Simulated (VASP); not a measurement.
# WSeS in VASP: single point with PBEsol+D3(BJ)

Aim: the single point of WSeS with PBEsol+D3(BJ).

Program: VASP 6.6.1. These are calculated values, not measurements. Logs are shortened: lines on timing, memory, paths and dates and some standing lists are left out, and cuts for length are marked.

## Step 1: The cell of the first run

The cell holds a slab with vacuum, 3 atoms: a = 3.274 Å, b = 3.274 Å, c = 24.520 Å, α = 90.00°, β = 90.00°, γ = 120.00°.

## Step 2: Single point, PBEsol+D3(BJ)

The input, INCAR:

```
PREC = Accurate
ENCUT = 400
EDIFF = 1E-6
ISMEAR = 0
SIGMA = 0.04
LREAL = False
LASPH = True
NELM = 120
ALGO = Normal
ISIF = 2
LWAVE = False
LCHARG = False
LDIPOL = True
IDIPOL = 3
DIPOL = 0.5 0.5 0.615
GGA = PS
IVDW = 12
NBANDS = 20
GGA_COMPAT = False
NELMDL = -8
```

The input, KPOINTS:

```
Automatic mesh
0
Gamma
  12 12 1
```

The input, POSCAR:

```
WSeS
1.0
    3.2740703814      0.0000000000      0.0000000000
   -1.6370351907      2.8354281241      0.0000000000
    0.0000000000      0.0000000000     24.5200000000
S W Se
1 1 1
Direct
    0.0000000000      0.0000000000      0.5510690708
    0.3333333333      0.6666666667      0.6120122222
    0.0000000000      0.0000000000      0.6805354761
```

Potentials or basis: VASP PAW PBE potentials, release 64 (S, W_sv, Se).

Started as:

```sh
cat potpaw_PBE.64/S/POTCAR potpaw_PBE.64/W_sv/POTCAR potpaw_PBE.64/Se/POTCAR > POTCAR
mpirun -np 1 vasp_std > vasp.out
```

OUTCAR:

```text
PREC = Accurate
   ENCUT = 400
   EDIFF = 1E-6
   ISMEAR = 0
   LREAL = False
   LASPH = True
   NELM = 120
   ISIF = 2
   GGA = PS
   IVDW = 12
   NELMDL = -8
 IVDW          = 12

 ion  position               nearest neighbor table
   1  0.000  0.000  0.551-   2 2.41   2 2.41   2 2.41
   2  0.333  0.667  0.612-   1 2.41   1 2.41   1 2.41   3 2.53   3 2.53   3 2.53
   3  0.000  0.000  0.681-   2 2.53   2 2.53   2 2.53

  LATTYP: Found a hexagonal cell.
 ALAT       =     3.2740703814
 C/A-ratio  =     7.4891487182

  Lattice vectors:

 A1 = (   3.2740703814,   0.0000000000,   0.0000000000)
 A2 = (  -1.6370351907,   2.8354281241,   0.0000000000)
 A3 = (   0.0000000000,   0.0000000000,  24.5200000000)

Analysis of symmetry for initial positions (statically):
=====================================================================
 Subroutine PRICEL returns:
 Original cell was already a primitive cell.

 Routine SETGRP: Setting up the symmetry group for a
 hexagonal supercell.

 Subroutine GETGRP returns: Found  6 space group operations
 (whereof  6 operations were pure point group operations)
 out of a pool of 24 trial point group operations.

The static configuration has the point symmetry C_3v.

Analysis of symmetry for dynamics (positions and initial velocities):
=====================================================================
 Subroutine PRICEL returns:
 Original cell was already a primitive cell.

 Routine SETGRP: Setting up the symmetry group for a
 hexagonal supercell.

 Subroutine GETGRP returns: Found  6 space group operations
 (whereof  6 operations were pure point group operations)
 out of a pool of 24 trial point group operations.

The dynamic configuration has the point symmetry C_3v.

 Subroutine INISYM returns: Found  6 space group operations
 (whereof  6 operations are pure point group operations),
 and found     1 'primitive' translations

----------------------------------------------------------------------------------------

                                     Primitive cell

  volume of cell :     227.6288

  direct lattice vectors                    reciprocal lattice vectors
     3.274070381  0.000000000  0.000000000     0.305430209  0.176340213  0.000000000
    -1.637035191  2.835428124  0.000000000     0.000000000  0.352680426  0.000000000
     0.000000000  0.000000000 24.520000000     0.000000000  0.000000000  0.040783034

  length of vectors
     3.274070381  3.274070381 24.520000000     0.352680426  0.352680426  0.040783034

  position of ions in fractional coordinates (direct lattice)
     0.000000000  0.000000000  0.551069071
     0.333333333  0.666666667  0.612012222
     0.000000000  0.000000000  0.680535476

  ion indices of the primitive-cell ions
   primitive index   ion index
                 1           1
                 2           2
                 3           3

----------------------------------------------------------------------------------------

 KPOINTS: Automatic mesh

Automatic generation of k-mesh.
 Grid dimensions read from file:
 generate k-points for:   12   12    1

 Generating k-lattice:

  Cartesian coordinates                     Fractional coordinates (reciprocal lattice)
     0.025452517  0.014695018  0.000000000     0.083333333  0.000000000  0.000000000
     0.000000000  0.029390036  0.000000000     0.000000000  0.083333333  0.000000000
     0.000000000  0.000000000  0.040783034     0.000000000  0.000000000  1.000000000

  Length of vectors
     0.029390036  0.029390036  0.040783034

  Shift w.r.t. Gamma in fractional coordinates (k-lattice)
     0.000000000  0.000000000  0.000000000

 Subroutine IBZKPT returns following result:
 ===========================================

 Found     19 irreducible k-points:

 Following reciprocal coordinates:
            Coordinates               Weight
  0.000000  0.000000  0.000000      1.000000
  0.083333  0.000000  0.000000      6.000000
  0.166667 -0.000000  0.000000      6.000000
  0.250000 -0.000000  0.000000      6.000000
  0.333333 -0.000000  0.000000      6.000000
  0.416667 -0.000000  0.000000      6.000000
[... 11 lines left out ...]
  0.333333  0.250000  0.000000     12.000000
  0.333333  0.333333  0.000000      2.000000
   k-points           NKPTS =     19   k-points in BZ     NKDIM =     19   number of bands    NBANDS=     20
   number of dos      NEDOS =    301   number of ions     NIONS =      3
   total plane-waves  NPLWV =  92160
   dimension x,y,z NGX =    24 NGY =   24 NGZ =  160
   dimension x,y,z NGXF=    48 NGYF=   48 NGZF=  320
   ions per type =               1   1   1
   NGX,Y,Z   is equivalent  to a cutoff of  12.19, 12.19, 10.85 a.u.
   NGXF,Y,Z  is equivalent  to a cutoff of  24.37, 24.37, 21.70 a.u.
 SYSTEM =  unknown system
   PREC   = accura    normal or accurate (medium, high low for compatibility)
   ISTART =      0    job   : 0-new  1-cont  2-samecut
   ICHARG =      2    charge: 1-file 2-atom 10-const
   ISPIN  =      1    spin polarized calculation?
   LNONCOLLINEAR =      F non collinear calculations
   LSORBIT =      F    spin-orbit coupling
   LASPH  =      T    aspherical Exc in radial PAW
   ENCUT  =  400.0 eV  29.40 Ry    5.42 a.u.   5.34  5.34 39.99*2*pi/ulx,y,z
   NELM   =    120;   NELMIN=  2; NELMDL= -8     # of ELM steps
   EDIFF  = 0.1E-05   stopping-criterion for ELM
   LREAL  =      F    real-space projection
   EDIFFG = 0.1E-04   stopping-criterion for IOM
   NSW    =      0    number of steps for IOM
   IBRION =     -1    ionic relax: 0-MD 1-quasi-New 2-CG
   NFREE  =      0    steps in history (QN), initial steepest desc. (CG)
   ISIF   =      2    stress and relaxation
   ISYM   =      2    0-nonsym 1-usesym 2-fastsym
   POTIM  = 0.5000    time-step for ionic-motion
   TEBEG  =    0.0;   TEEND  =   0.0 temperature during run
   PSTRESS=    0.0 pullay stress
   NELECT =      26.0000    total number of electrons
   NUPDOWN=      -1.0000    fix difference up-down
   EMIN   =  10.00;   EMAX   =-10.00  energy-range for DOS
   EFERMI =   0.00;   METHOD = LEGACY
   ISMEAR =     0;   SIGMA  =   0.04  broadening in eV -4-tet -1-fermi 0-gaus
   EFERMI_NEDOS =   21; number of points for ismear=-14 and -15
   IALGO  =     38    algorithm
   IMIX   =      4    mixing-type and parameters
     AMIX     =   0.40;   BMIX     =  1.00
     AMIX_MAG =   1.60;   BMIX_MAG =  1.00
  volume/ion in A,a.u.               =      75.88       512.04
  Fermi-wavevector in a.u.,A,eV,Ry     =   0.794310  1.501029  8.584310  0.630929
  Thomas-Fermi vector in A             =   1.900417
   LORBIT       =      0    0 simple, 1 ext, 2 COOP (PROOUT), +10 PAW based schemes
   GGA     = PS    functional components
   LHFCALC =     F    Hartree Fock is set to
   AEXX    =    0.0000 exact exchange contribution
   IVDW    =    12    specifies the selected vdW correction
   LEPSILON=     F    determine dielectric tensor
   LRPA    =     F    only Hartree local field effects (RPA)
 non-spin polarized calculation
 Gauss-broadening in eV      SIGMA  =   0.04
  energy-cutoff  :      400.00
  volume of cell :      227.63
 maximum number of plane-waves:      4219
 NGX is ok and might be reduce to    24
   NGX = 11   NGY = 11   NGZ = 79

 dipolmoment           0.000000      0.000000      0.000017 electrons x Angstroem

 number of electron      25.9999999 magnetization

 dipolmoment           0.000000      0.000000     -0.034191 electrons x Angstroem

 Free energy of the ion-electron system (eV)
  ---------------------------------------------------
  ext. energy  EPLUGINS =         0.00000000
  ---------------------------------------------------
  free energy    TOTEN  =       -24.17352656 eV

  energy without entropy =      -24.17352656  energy(sigma->0) =      -24.17352656

 E-fermi :  -2.0236     XC(G=0):  -3.1820

 val. band max:       -2.4470670319   @ k =   0.0000   0.0000   0.0000
 cond. band min:      -1.0750089660   @ k =   0.3333   0.3333   0.0000
 fundamental gap:      1.3720580659
 Fermi energy:        -2.0236309098

 k-point     1 :       0.0000    0.0000    0.0000
  band No.  band energies     occupation
      1     -76.5506      2.00000
      2     -40.7784      2.00000
      3     -40.6751      2.00000
      4     -40.6751      2.00000
      5     -17.3408      2.00000
      6     -15.7333      2.00000
[... 12 lines left out ...]
     19       2.5828      0.00000
     20       2.9631      0.00000

 k-point     2 :       0.0833    0.0000    0.0000
  band No.  band energies     occupation
      1     -76.5498      2.00000
      2     -40.7753      2.00000
      3     -40.6923      2.00000
      4     -40.6791      2.00000
      5     -17.2348      2.00000
      6     -15.6895      2.00000
[... 12 lines left out ...]
     19       2.8736      0.00000
     20       3.0968      0.00000

 k-point     3 :       0.1667   -0.0000    0.0000
  band No.  band energies     occupation
      1     -76.5478      2.00000
      2     -40.7667      2.00000
      3     -40.7388      2.00000
      4     -40.6900      2.00000
      5     -16.9322      2.00000
      6     -15.5652      2.00000
[... 12 lines left out ...]
     19       3.4293      0.00000
     20       3.4954      0.00000

 k-point     4 :       0.2500   -0.0000    0.0000
  band No.  band energies     occupation
      1     -76.5450      2.00000
      2     -40.8017      2.00000
      3     -40.7548      2.00000
      4     -40.7049      2.00000
      5     -16.4802      2.00000
      6     -15.3835      2.00000
[... 314 lines left out ...]
 k-point    18 :       0.3333    0.2500    0.0000
  band No.  band energies     occupation
      1     -76.5383      2.00000
      2     -40.8827      2.00000
      3     -40.8066      2.00000
      4     -40.7268      2.00000
      5     -15.1482      2.00000
      6     -14.8516      2.00000
[... 12 lines left out ...]
     19       4.8400      0.00000
     20       6.2648      0.00000

 k-point    19 :       0.3333    0.3333    0.0000
  band No.  band energies     occupation
      1     -76.5380      2.00000
      2     -40.8640      2.00000
      3     -40.8358      2.00000
      4     -40.7252      2.00000
      5     -15.0618      2.00000
      6     -14.8123      2.00000
[... 12 lines left out ...]
     19       4.1179      0.00000
     20       6.5843      0.00000

------------------------ aborting loop because EDIFF is reached ----------------------------------------

 vacuum level on the upper side and lower side of the slab       (xc-potential included)        -0.331         0.319

 Edisp (eV)   -0.77499

 E8    (eV) :    -0.5320

  FORCE on cell =-STRESS in cart. coord.  units (eV):
  Direction    XX          YY          ZZ          XY          YZ          ZX
  --------------------------------------------------------------------------------------
  -------------------------------------------------------------------------------------
  Total      -2.41527    -2.41527     0.40011    -0.00000     0.00000     0.00000
  in kB     -17.00001   -17.00001     2.81620    -0.00000     0.00000     0.00000
  external pressure =      -10.39 kB  Pullay stress =        0.00 kB

 VOLUME and BASIS-vectors are now :
 -----------------------------------------------------------------------------
  energy-cutoff  :      400.00
  volume of cell :      227.63
      direct lattice vectors                 reciprocal lattice vectors
     3.274070381  0.000000000  0.000000000     0.305430209  0.176340213  0.000000000
    -1.637035191  2.835428124  0.000000000     0.000000000  0.352680426  0.000000000
     0.000000000  0.000000000 24.520000000     0.000000000  0.000000000  0.040783034

 POSITION                                       TOTAL-FORCE (eV/Angst)
 -----------------------------------------------------------------------------------
      0.00000      0.00000     13.51221        -0.000000      0.000000     -0.230398
     -0.00000      1.89029     15.00654        -0.000000      0.000000      0.180029
      0.00000      0.00000     16.68673         0.000000     -0.000000      0.050369
 -----------------------------------------------------------------------------------
    total drift:                                0.000000      0.000000     -0.000100

  FREE ENERGIE OF THE ION-ELECTRON SYSTEM (eV)
  ---------------------------------------------------
  free  energy   TOTEN  =       -24.9485146697 eV

  energy  without entropy=      -24.9485146697  energy(sigma->0) =      -24.94851467

 vacuum level on the upper side and lower side of the slab         2.599         3.269
```

Wall time 1.9 min (1 thread of AMD EPYC 7R43 (Zen 3), shared host); peak memory 0.27 GiB.

Results:

```yaml
Free_energy: -24.9485 eV
Largest_force: 0.230 eV/Å
Band_gap_on_the_k_mesh: 1.37 eV (least direct gap 1.54 eV)
Dispersion_energy_per_atom: -0.258 eV
```

Forces in eV/Å, atoms in the order of the input:
```
S    0.000  0.000 -0.230
W    0.000  0.000  0.180
Se   0.000  0.000  0.050
```

Caveat: the PAW data sets were made with another functional, which shifts forces and pressure a little; spin-orbit coupling is left out, which moves the levels of the heavy elements.
